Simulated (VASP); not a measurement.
# InP (Cm) in VASP: single point with PBE

Aim: the single point of InP with PBE.

All numbers are computed with VASP 6.6.1; they aren't measurements. Logs are shortened: lines on timing, memory, paths and dates and some standing lists are left out, and cuts for length are marked.

**1. The cell of the first run**

It takes space group Cm (No. 8, monoclinic). Conventional cell: a = 8.289 Å, b = 8.289 Å, c = 5.861 Å, α = 90.00°, β = 90.00°, γ = 90.00°. Within 3.1 Å of In (site symmetry m) lie 4 P at 2.36 to 2.72 Å. In (site symmetry m) has 4 P at 2.54 Å within 3.3 Å. In (site symmetry 1) has 4 P at 2.54 Å within 3.3 Å. P (site symmetry 1) has 4 In at 2.54 to 2.55 Å within 3.3 Å. P (site symmetry m) has 4 In at 2.36 to 2.54 Å within 3.1 Å. P (site symmetry m) has 4 In at 2.54 to 2.72 Å within 3.3 Å.

**2. Single point, PBE (atom 1 (In) moved +0.225 Å along Cartesian [1 -1 0])**

File INCAR:

```
PREC     = Accurate       # precision mode
ENCUT    = 500            # plane-wave cutoff, eV
EDIFF    = 1E-6           # SCF threshold, eV
ISMEAR   = 0              # smearing method
SIGMA    = 0.05           # smearing width, eV
LREAL    = False          # projectors in reciprocal space
LASPH    = True           # aspherical terms in the spheres
NELM     = 120            # most SCF steps
ALGO     = Normal         # electronic algorithm
ISIF     = 2              # what is computed and relaxed
LWAVE    = False          # write WAVECAR
LCHARG   = False          # write CHGCAR
GGA      = PE             # functional
NBANDS   = 46             # bands
GGA_COMPAT= False
```

File KPOINTS:

```
Automatic mesh
0
Gamma
  6 6 6
```

File POSCAR:

```
InP
1.0
    5.8610000000      0.0000000000      0.0000000000
    0.0000000000     -5.8610000000      0.0000000000
    0.0000000000      0.0000000000     -5.8610000000
In P
4 4
Direct
    0.0271453721      0.5271453721      0.5000000000
    0.5000000000      0.0000000000      0.5000000000
    0.5000000000      0.5000000000      0.0000000000
    0.0000000000      0.0000000000      0.0000000000
    0.7500000000      0.7500000000      0.7500000000
    0.2500000000      0.2500000000      0.7500000000
    0.2500000000      0.7500000000      0.2500000000
    0.7500000000      0.2500000000      0.2500000000
```

Potentials or basis: VASP PAW PBE potentials, release 64 (In_d, P).

Run with:

```bash
$ cat potpaw_PBE.64/In_d/POTCAR potpaw_PBE.64/P/POTCAR > POTCAR
$ mpirun -np 1 vasp_std > vasp.out
```

OUTCAR:

```text
PREC = Accurate
   ENCUT = 500
   EDIFF = 1E-6
   ISMEAR = 0
   LREAL = False
   LASPH = True
   NELM = 120
   ISIF = 2
   GGA = PE

 ion  position               nearest neighbor table
   1  0.027  0.527  0.500-   7 2.36   6 2.55   5 2.55   8 2.72   2 3.92
   2  0.500  0.000  0.500-   5 2.54   6 2.54   7 2.54   8 2.54   1 3.92
   3  0.500  0.500  0.000-   5 2.54   6 2.54   7 2.54   8 2.54
   4  0.000  0.000  0.000-   5 2.54   6 2.54   7 2.54   8 2.54
   5  0.750  0.750  0.750-   2 2.54   3 2.54   4 2.54   1 2.55
   6  0.250  0.250  0.750-   2 2.54   3 2.54   4 2.54   1 2.55
   7  0.250  0.750  0.250-   1 2.36   2 2.54   3 2.54   4 2.54
   8  0.750  0.250  0.250-   2 2.54   3 2.54   4 2.54   1 2.72

  LATTYP: Found a simple cubic cell.
 ALAT       =     5.8610000000

  Lattice vectors:

 A1 = (   5.8610000000,   0.0000000000,   0.0000000000)
 A2 = (   0.0000000000,  -5.8610000000,   0.0000000000)
 A3 = (   0.0000000000,   0.0000000000,  -5.8610000000)

Analysis of symmetry for initial positions (statically):
=====================================================================
 Subroutine PRICEL returns:
 Original cell was already a primitive cell.

 Routine SETGRP: Setting up the symmetry group for a
 simple cubic supercell.

 Subroutine GETGRP returns: Found  2 space group operations
 (whereof  1 operations were pure point group operations)
 out of a pool of 48 trial point group operations.

The static configuration has the point symmetry C_1 .
 The point group associated with its full space group is C_1h.

Analysis of symmetry for dynamics (positions and initial velocities):
=====================================================================
 Subroutine PRICEL returns:
 Original cell was already a primitive cell.

 Routine SETGRP: Setting up the symmetry group for a
 simple cubic supercell.

 Subroutine GETGRP returns: Found  2 space group operations
 (whereof  1 operations were pure point group operations)
 out of a pool of 48 trial point group operations.

The dynamic configuration has the point symmetry C_1 .
 The point group associated with its full space group is C_1h.

 Subroutine INISYM returns: Found  2 space group operations
 (whereof  1 operations are pure point group operations),
 and found     1 'primitive' translations

----------------------------------------------------------------------------------------

                                     Primitive cell

  volume of cell :     201.3331

  direct lattice vectors                    reciprocal lattice vectors
     5.861000000  0.000000000  0.000000000     0.170619348  0.000000000  0.000000000
     0.000000000 -5.861000000  0.000000000     0.000000000 -0.170619348  0.000000000
     0.000000000  0.000000000 -5.861000000     0.000000000  0.000000000 -0.170619348

  length of vectors
     5.861000000  5.861000000  5.861000000     0.170619348  0.170619348  0.170619348

  position of ions in fractional coordinates (direct lattice)
     0.027145372  0.527145372  0.500000000
     0.500000000  0.000000000  0.500000000
     0.500000000  0.500000000  0.000000000
     0.000000000  0.000000000  0.000000000
     0.750000000  0.750000000  0.750000000
     0.250000000  0.250000000  0.750000000
     0.250000000  0.750000000  0.250000000
     0.750000000  0.250000000  0.250000000

  ion indices of the primitive-cell ions
   primitive index   ion index
                 1           1
                 2           2
                 3           3
                 4           4
                 5           5
                 6           6
                 7           7
                 8           8

----------------------------------------------------------------------------------------

 KPOINTS: Automatic mesh

Automatic generation of k-mesh.
 Grid dimensions read from file:
 generate k-points for:    6    6    6

 Generating k-lattice:

  Cartesian coordinates                     Fractional coordinates (reciprocal lattice)
     0.028436558  0.000000000  0.000000000     0.166666667  0.000000000  0.000000000
     0.000000000 -0.028436558  0.000000000     0.000000000  0.166666667  0.000000000
     0.000000000  0.000000000 -0.028436558     0.000000000  0.000000000  0.166666667

  Length of vectors
     0.028436558  0.028436558  0.028436558

  Shift w.r.t. Gamma in fractional coordinates (k-lattice)
     0.000000000  0.000000000  0.000000000

 Subroutine IBZKPT returns following result:
 ===========================================

 Found     68 irreducible k-points:

 Following reciprocal coordinates:
            Coordinates               Weight
  0.000000  0.000000  0.000000      1.000000
  0.166667  0.000000  0.000000      4.000000
  0.000000  0.000000  0.166667      2.000000
  0.333333  0.000000  0.000000      4.000000
  0.000000  0.000000  0.333333      2.000000
  0.500000  0.000000  0.000000      2.000000
[... 16 lines left out ...]
 -0.333333  0.333333  0.000000      2.000000
 -0.333333  0.000000  0.333333      4.000000
 [... further k-points ...]
   k-points           NKPTS =     68   k-points in BZ     NKDIM =     68   number of bands    NBANDS=     46
   number of dos      NEDOS =    301   number of ions     NIONS =      8
   total plane-waves  NPLWV = 110592
   dimension x,y,z NGX =    48 NGY =   48 NGZ =   48
   dimension x,y,z NGXF=    96 NGYF=   96 NGZF=   96
   ions per type =               4   4
   NGX,Y,Z   is equivalent  to a cutoff of  13.62, 13.62, 13.62 a.u.
   NGXF,Y,Z  is equivalent  to a cutoff of  27.23, 27.23, 27.23 a.u.
 SYSTEM =  unknown system
   PREC   = accura    normal or accurate (medium, high low for compatibility)
   ISTART =      0    job   : 0-new  1-cont  2-samecut
   ICHARG =      2    charge: 1-file 2-atom 10-const
   ISPIN  =      1    spin polarized calculation?
   LNONCOLLINEAR =      F non collinear calculations
   LSORBIT =      F    spin-orbit coupling
   LASPH  =      T    aspherical Exc in radial PAW
   ENCUT  =  500.0 eV  36.75 Ry    6.06 a.u.  10.69 10.69 10.69*2*pi/ulx,y,z
   NELM   =    120;   NELMIN=  2; NELMDL= -5     # of ELM steps
   EDIFF  = 0.1E-05   stopping-criterion for ELM
   LREAL  =      F    real-space projection
   EDIFFG = 0.1E-04   stopping-criterion for IOM
   NSW    =      0    number of steps for IOM
   IBRION =     -1    ionic relax: 0-MD 1-quasi-New 2-CG
   NFREE  =      0    steps in history (QN), initial steepest desc. (CG)
   ISIF   =      2    stress and relaxation
   ISYM   =      2    0-nonsym 1-usesym 2-fastsym
   POTIM  = 0.5000    time-step for ionic-motion
   TEBEG  =    0.0;   TEEND  =   0.0 temperature during run
   PSTRESS=    0.0 pullay stress
   NELECT =      72.0000    total number of electrons
   NUPDOWN=      -1.0000    fix difference up-down
   EMIN   =  10.00;   EMAX   =-10.00  energy-range for DOS
   EFERMI =   0.00;   METHOD = LEGACY
   ISMEAR =     0;   SIGMA  =   0.05  broadening in eV -4-tet -1-fermi 0-gaus
   EFERMI_NEDOS =   21; number of points for ismear=-14 and -15
   IALGO  =     38    algorithm
   IMIX   =      4    mixing-type and parameters
     AMIX     =   0.40;   BMIX     =  1.00
     AMIX_MAG =   1.60;   BMIX_MAG =  1.00
  volume/ion in A,a.u.               =      25.17       169.83
  Fermi-wavevector in a.u.,A,eV,Ry     =   1.162021  2.195901 18.371846  1.350293
  Thomas-Fermi vector in A             =   2.298587
   LORBIT       =      0    0 simple, 1 ext, 2 COOP (PROOUT), +10 PAW based schemes
   GGA     = PE    functional components
   LHFCALC =     F    Hartree Fock is set to
   AEXX    =    0.0000 exact exchange contribution
   IVDW    =     0    specifies the selected vdW correction
   LEPSILON=     F    determine dielectric tensor
   LRPA    =     F    only Hartree local field effects (RPA)
 non-spin polarized calculation
 Gauss-broadening in eV      SIGMA  =   0.05
  energy-cutoff  :      500.00
  volume of cell :      201.33
 maximum number of plane-waves:      5137
 NGX is ok and might be reduce to    48
   NGX = 21   NGY = 21   NGZ = 21

 number of electron      71.9999980 magnetization

 Free energy of the ion-electron system (eV)
  ---------------------------------------------------
  ext. energy  EPLUGINS =         0.00000000
  ---------------------------------------------------
  free energy    TOTEN  =       -33.29461418 eV

  energy without entropy =      -33.29461418  energy(sigma->0) =      -33.29461418

 E-fermi :   5.5455     XC(G=0):  -9.2830

 val. band max:        5.2975461968   @ k =   0.0000   0.0000   0.0000
 cond. band min:       5.8787875409   @ k =   0.0000   0.0000   0.0000
 fundamental gap:      0.5812413441
 Fermi energy:         5.5454582717

 k-point     1 :       0.0000    0.0000    0.0000
  band No.  band energies     occupation
      1      -9.2998      2.00000
      2      -9.2016      2.00000
      3      -9.1693      2.00000
      4      -9.0426      2.00000
      5      -9.0215      2.00000
      6      -9.0134      2.00000
[... 38 lines left out ...]
     45       9.3037      0.00000
     46       9.3842      0.00000

 k-point     2 :       0.1667    0.0000    0.0000
  band No.  band energies     occupation
      1      -9.2942      2.00000
      2      -9.1930      2.00000
      3      -9.1611      2.00000
      4      -9.0472      2.00000
      5      -9.0232      2.00000
      6      -9.0086      2.00000
[... 38 lines left out ...]
     45       9.6214      0.00000
     46       9.6998      0.00000

 k-point     3 :       0.0000    0.0000    0.1667
  band No.  band energies     occupation
      1      -9.2934      2.00000
      2      -9.1942      2.00000
      3      -9.1610      2.00000
      4      -9.0474      2.00000
      5      -9.0164      2.00000
      6      -9.0156      2.00000
[... 1018 lines left out ...]
     45      10.2370      0.00000
     46      10.2769      0.00000

 k-point    24 :      -0.3333    0.0000    0.3333
  band No.  band energies     occupation
      1      -9.2681      2.00000
      2      -9.1539      2.00000
      3      -9.1251      2.00000
      4      -9.0825      2.00000
      5      -9.0077      2.00000
      6      -8.9910      2.00000
[... 38 lines left out ...]
     45      10.0984      0.00000
     46      10.2553      0.00000

 [... further k-points ...]
[... 5 lines left out ...]
  --------------------------------------------------------------------------------------
  -------------------------------------------------------------------------------------
  Total        4.4615250      4.4615250      4.8892789     -0.5739571     -1.4568478      1.4568479
  in kB       35.5041195     35.5041195     38.9081182     -4.5674607    -11.5933673     11.5933682
  external PRESSURE =      36.6387858 kB  Pullay stress =       0.0000000 kB

 VOLUME and BASIS-vectors are now :
 -----------------------------------------------------------------------------
  energy-cutoff  :      500.00
  volume of cell :      201.33
      direct lattice vectors                 reciprocal lattice vectors
     5.861000000  0.000000000  0.000000000     0.170619348  0.000000000  0.000000000
     0.000000000 -5.861000000  0.000000000     0.000000000 -0.170619348  0.000000000
     0.000000000  0.000000000 -5.861000000     0.000000000  0.000000000 -0.170619348

 POSITION                                       TOTAL-FORCE (eV/Angst)
 -----------------------------------------------------------------------------------
      0.15910     -3.08960     -2.93050        -1.518037      1.518037     -0.626797
      2.93050      0.00000     -2.93050         0.216141     -0.216141      0.013159
      2.93050     -2.93050      0.00000         0.212989      0.271439     -0.007965
      0.00000      0.00000      0.00000        -0.271439     -0.212989     -0.007965
      4.39575     -4.39575     -4.39575         0.073373      0.017187      0.046015
      1.46525     -1.46525     -4.39575        -0.017187     -0.073373      0.046015
      1.46525     -4.39575     -1.46525         0.856659     -0.856659      0.930354
      4.39575     -1.46525     -1.46525         0.447500     -0.447500     -0.392815
 -----------------------------------------------------------------------------------
    total drift:                               -0.000398      0.000398     -0.000071

  FREE ENERGIE OF THE ION-ELECTRON SYSTEM (eV)
  ---------------------------------------------------
  free  energy   TOTEN  =       -33.2946141753 eV

  energy  without entropy=      -33.2946141753  energy(sigma->0) =      -33.29461418
```

It took 16 min on 1 thread of Intel Xeon 8259CL, shared host; peak memory 0.62 GiB.

What came out:

* Free energy: -33.2946 eV
* Pressure: 3.7 GPa
* Largest force: 2.236 eV/Å
* Band gap on the k mesh: 0.58 eV, direct

Forces in eV/Å, atoms in the order of the input:
```
In  -1.518  1.518 -0.627
In   0.216 -0.216  0.013
In   0.213  0.271 -0.008
In  -0.271 -0.213 -0.008
P    0.073  0.017  0.046
P   -0.017 -0.073  0.046
P    0.857 -0.857  0.930
P    0.448 -0.448 -0.393
```

Caveat: the cell differs from its parent crystal (atom 1 (In) moved +0.225 Å along Cartesian [1 -1 0]); spin-orbit coupling is left out, which moves the levels of the heavy elements; forces of over 1 eV/Å act on the atoms, so gaps and moduli don't describe the material at rest.
